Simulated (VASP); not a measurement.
# SnOs in VASP: further runs, part 2 of 2

VASP 6.6.1. Earlier steps stand in the parts before.

## 4. Single point, PBE

Input file INCAR:

```
  ALGO = Normal
  EDIFF = 1E-6
  ENCUT = 600
  GGA = PE
  GGA_COMPAT = False
  ISIF = 2
  ISMEAR = 0
  LASPH = True
  LCHARG = False
  LREAL = False
  LWAVE = False
  NBANDS = 18
  NELM = 120
  PREC = Accurate
  SIGMA = 0.1
```

Input file KPOINTS:

```
k-points
0
Gamma
  6 6 6
```

Input file POSCAR:

```
SnOs
1.0
    3.2549159930      0.0000000000      0.0000000000
    0.0000000000      3.2549159930      0.0000000000
    0.0000000000      0.0000000000      3.2549159930
Sn Os
1 1
Direct
    0.0000000000      0.0000000000      0.0000000000
    0.5000000000      0.5000000000      0.5000000000
```

Potentials or basis: VASP PAW PBE potentials, release 64 (Sn_d, Os).

The run is started by

```
> cat potpaw_PBE.64/Sn_d/POTCAR potpaw_PBE.64/Os/POTCAR > POTCAR
> mpirun -np 1 vasp_std > vasp.out
```

OUTCAR:

```text
EDIFF = 1E-6
   ENCUT = 600
   GGA = PE
   ISIF = 2
   ISMEAR = 0
   LASPH = True
   LREAL = False
   NELM = 120
   PREC = Accurate

 ion  position               nearest neighbor table
   1  0.000  0.000  0.000-   2 2.82   2 2.82   2 2.82   2 2.82   2 2.82   2 2.82   2 2.82   2 2.82

   2  0.500  0.500  0.500-   1 2.82   1 2.82   1 2.82   1 2.82   1 2.82   1 2.82   1 2.82   1 2.82

  LATTYP: Found a simple cubic cell.
 ALAT       =     3.2549159930

  Lattice vectors:

 A1 = (   3.2549159930,   0.0000000000,   0.0000000000)
 A2 = (   0.0000000000,   3.2549159930,   0.0000000000)
 A3 = (   0.0000000000,   0.0000000000,   3.2549159930)

Analysis of symmetry for initial positions (statically):
=====================================================================
 Subroutine PRICEL returns:
 Original cell was already a primitive cell.

 Routine SETGRP: Setting up the symmetry group for a
 simple cubic supercell.

 Subroutine GETGRP returns: Found 48 space group operations
 (whereof 48 operations were pure point group operations)
 out of a pool of 48 trial point group operations.

The static configuration has the point symmetry O_h .

[... 154 lines left out ...]
  energy without entropy =      -14.26276748  energy(sigma->0) =      -14.26417242

 E-fermi :  11.0697     XC(G=0): -12.7449

 val. band max:       10.8302054645   @ k =   0.3333   0.0000   0.0000
 cond. band min:      11.1740843483   @ k =   0.3333   0.3333   0.3333
 fundamental gap:      0.3438788838
 Fermi energy:        11.0697168353

 k-point     1 :       0.0000    0.0000    0.0000
  band No.  band energies     occupation
      1     -11.0755      2.00000
      2     -11.0755      2.00000
      3     -10.8597      2.00000
      4     -10.8597      2.00000
      5     -10.8597      2.00000
      6      -1.8412      2.00000
[... 397 lines left out ...]
      5     -10.7300      2.00000
      6       4.8976      2.00000
[... 10 lines left out ...]
     17      16.5525      0.00000
     18      16.5525      0.00000

------------------------ aborting loop because EDIFF is reached ----------------------------------------

  FORCE on cell =-STRESS in cart. coord.  units (eV):
  Direction    XX          YY          ZZ          XY          YZ          ZX
  --------------------------------------------------------------------------------------
  -------------------------------------------------------------------------------------
  Total        0.0842839      0.0842839      0.0842839     -0.0000000     -0.0000000     -0.0000000
  in kB        3.9159391      3.9159391      3.9159391     -0.0000000     -0.0000000     -0.0000000
  external PRESSURE =       3.9159391 kB  Pullay stress =       0.0000000 kB

 VOLUME and BASIS-vectors are now :
 -----------------------------------------------------------------------------
  energy-cutoff  :      600.00
  volume of cell :       34.48
      direct lattice vectors                 reciprocal lattice vectors
     3.254915993  0.000000000  0.000000000     0.307227591  0.000000000  0.000000000
     0.000000000  3.254915993  0.000000000     0.000000000  0.307227591  0.000000000
     0.000000000  0.000000000  3.254915993     0.000000000  0.000000000  0.307227591

 POSITION                                       TOTAL-FORCE (eV/Angst)
 -----------------------------------------------------------------------------------
      0.00000      0.00000      0.00000         0.000000      0.000000      0.000000
      1.62746      1.62746      1.62746         0.000000      0.000000      0.000000
 -----------------------------------------------------------------------------------
    total drift:                               -0.000000      0.000000     -0.000000

  FREE ENERGIE OF THE ION-ELECTRON SYSTEM (eV)
  ---------------------------------------------------
  free  energy   TOTEN  =       -14.2655773562 eV

  energy  without entropy=      -14.2627674789  energy(sigma->0) =      -14.26417242
```

OSZICAR:

```text
N       E                     dE             d eps       ncg     rms          rms(c)
DAV:   1     0.176589037969E+03    0.17659E+03   -0.11793E+04   742   0.196E+03
DAV:   2     0.199665208646E+01   -0.17459E+03   -0.16873E+03   740   0.466E+02
DAV:   3    -0.142975974305E+02   -0.16294E+02   -0.16056E+02   788   0.120E+02
DAV:   4    -0.147135726081E+02   -0.41598E+00   -0.41537E+00   834   0.190E+01
DAV:   5    -0.147235371459E+02   -0.99645E-02   -0.99636E-02   858   0.299E+00    0.110E+01
DAV:   6    -0.143382279232E+02    0.38531E+00   -0.13538E+00   974   0.725E+00    0.394E+00
DAV:   7    -0.142823396880E+02    0.55888E-01   -0.98712E-02   908   0.450E+00    0.265E+00
DAV:   8    -0.142662652355E+02    0.16074E-01   -0.32226E-02   926   0.196E+00    0.133E-01
DAV:   9    -0.142655932069E+02    0.67203E-03   -0.28665E-03   912   0.912E-01    0.713E-02
DAV:  10    -0.142655741931E+02    0.19014E-04   -0.11134E-04   808   0.109E-01    0.136E-02
DAV:  11    -0.142655780268E+02   -0.38337E-05   -0.76893E-06   826   0.269E-02    0.120E-02
DAV:  12    -0.142655773562E+02    0.67064E-06   -0.12519E-06   430   0.740E-03
   1 F= -.14265577E+02 E0= -.14264172E+02  d E =-.280988E-02
```

stdout:

```text
POSCAR found type information on POSCAR SnOs
 POSCAR found :  2 types and       2 ions
 scaLAPACK will be used
 LDA part: xc-table for (Slater+PW92), standard interpolation
 POSCAR, INCAR and KPOINTS ok, starting setup
 FFT: planning ... GRIDC
 FFT: planning ... GRID_SOFT
 FFT: planning ... GRID
 WAVECAR not read
 entering main loop
```

Wall time 16 s (1 thread of Intel Xeon (Emerald Rapids), shared host); peak memory 0.17 GiB.

What came out:

- Free energy: -14.2656 eV
- Pressure: 0.4 GPa
- Band gap on the k mesh: zero (bands 11 and 12 overlap by 0.48 eV)

Levels at points of the mesh, in eV from the Fermi level:
| k point | band 7 | band 8 | band 9 | band 10 | band 11 | band 12 | band 13 | band 14 | band 15 | band 16 |
| --- | --- | --- | --- | --- | --- | --- | --- | --- | --- | --- |
| (0.00, 0.00, 0.00) | -4.17 | -4.17 | -1.01 | -1.01 | -1.01 | 1.97 | 1.97 | 1.97 | 6.36 | 10.40 |
| (0.50, 0.00, 0.00) | -8.35 | -3.89 | -3.18 | -3.18 | -1.04 | 0.26 | 7.20 | 8.60 | 8.60 | 8.71 |
| (0.50, 0.50, 0.00) | -4.32 | -4.32 | -4.27 | -2.03 | -2.03 | 0.15 | 1.82 | 2.19 | 6.17 | 9.62 |
| (0.50, 0.50, 0.50) | -6.17 | -6.17 | -3.86 | 0.24 | 0.24 | 2.25 | 2.25 | 2.25 | 3.66 | 5.48 |

Caveat: spin-orbit coupling is left out, which moves the levels of the heavy elements.

## 5. Single point, PBE

Input file INCAR:

```
SYSTEM = SnOs
PREC = Accurate
ENCUT = 600
EDIFF = 1E-6
ISMEAR = 0
SIGMA = 0.1
LREAL = .False.
LASPH = .True.
NELM = 120
ALGO = Normal
ISIF = 2
LWAVE = .False.
LCHARG = .False.
GGA = PE
NBANDS = 18
GGA_COMPAT = .False.
```

Input file KPOINTS:

```
regular mesh
0
Gamma
  18 18 18
  0 0 0
```

Input file POSCAR:

```
SnOs
1.0
    3.2536304684      0.0000000000      0.0000000000
    0.0000000000      3.2536304684      0.0000000000
    0.0000000000      0.0000000000      3.2536304684
Sn Os
1 1
Direct
    0.0000000000      0.0000000000      0.0000000000
    0.5000000000      0.5000000000      0.5000000000
```

The run is started by

```
> cat potpaw_PBE.64/Sn_d/POTCAR potpaw_PBE.64/Os/POTCAR > POTCAR
> mpirun -np 1 vasp_std > vasp.out
```

Wall time 1.8 min (1 thread of Intel Xeon (Emerald Rapids), shared host); peak memory 0.31 GiB.

The run converged. Its results:

- Free energy: -14.2431 eV
- Pressure: 0.2 GPa
- Band gap on the k mesh: zero (bands 11 and 12 overlap by 1.12 eV)

Levels at points of the mesh, in eV from the Fermi level:
| k point | band 7 | band 8 | band 9 | band 10 | band 11 | band 12 | band 13 | band 14 | band 15 | band 16 |
| --- | --- | --- | --- | --- | --- | --- | --- | --- | --- | --- |
| (0.00, 0.00, 0.00) | -3.86 | -3.86 | -0.69 | -0.69 | -0.69 | 2.27 | 2.27 | 2.27 | 6.67 | 10.71 |
| (0.50, 0.00, 0.00) | -8.05 | -3.58 | -2.87 | -2.87 | -0.73 | 0.57 | 7.50 | 8.91 | 8.91 | 9.02 |
| (0.50, 0.50, 0.00) | -4.03 | -4.03 | -3.96 | -1.72 | -1.72 | 0.47 | 2.14 | 2.50 | 6.47 | 9.92 |
| (0.50, 0.50, 0.50) | -5.88 | -5.88 | -3.57 | 0.56 | 0.56 | 2.56 | 2.56 | 2.56 | 3.98 | 5.80 |

Caveat: spin-orbit coupling is left out, which moves the levels of the heavy elements.

## 6. Summary

```csv
task,cell,k mesh,gap on the mesh (eV),pressure (GPa)
single point,"a = 3.267, b = 3.267, c = 3.232 Å, 2 atoms",6 × 6 × 4,none,0.2
relaxation of cell and atoms,"relaxed from a = 3.422 Å, 2 atoms",6 × 6 × 6,none,0.0
single point,"a = 3.255 Å, 2 atoms",6 × 6 × 6,none,0.4
single point,"a = 3.254 Å, 2 atoms",18 × 18 × 18,none,0.2
```

Alike in all rows: level PBE; potentials or basis VASP PAW PBE potentials, release 64 (Sn_d, Os); no spin polarisation; cutoff (eV) 600; smearing gaussian 0.1 eV.

Caveats: some runs use coarse meshes; spin-orbit coupling is left out, which moves the levels of the heavy elements.

Total energies depend on the potentials used, so only differences within one code and one set of settings carry meaning.

The gap in the log of VASP goes by the Fermi energy; the results here count the filled bands.